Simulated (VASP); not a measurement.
# CoSi2: vibrations by perturbation theory with PBE

CoSi2:

```
Co Si
1.0
     0.00000    2.65642    2.65642
     2.65642    0.00000    2.65642
     2.65642    2.65642    0.00000
Co Si
1 2
Direct
  0.00000 0.00000 0.00000
  0.75000 0.75000 0.75000
  0.25000 0.25000 0.25000
```

```json
{
 "Program": "VASP 6.6.1",
 "Task": "vibrations by perturbation theory",
 "Functional": "PBE",
 "Potentials or basis": "VASP PAW PBE potentials, release 64 (Co, Si)",
 "Cutoff": "600 eV",
 "k mesh": "7 × 7 × 7",
 "Occupations": "fermi-dirac, width 0.1 eV",
 "Spin": "no spin polarisation",
 "Dipole correction": "no",
 "Further INCAR settings": "ALGO = Normal; EDIFF = 1e-08; NBANDS = 16; IBRION = 8; NSW = 1"
}
```

The highest phonon frequency at Γ is 356 cm⁻¹.

Phonon frequencies in cm⁻¹ (negative: imaginary):
| q point | frequencies |
| --- | --- |
| (0.000, 0.000, 0.000) | 0 0 0 352 352 352 356 356 356 |

It took 4.3 min on 1 thread of Intel Xeon 8481C, on a shared host, peak memory 0.25 GiB.

Caveat: the cell stands under pressure or tension, which shifts response properties. Spin polarisation is off, so any magnetic state and its effect on volume and gap are missing.
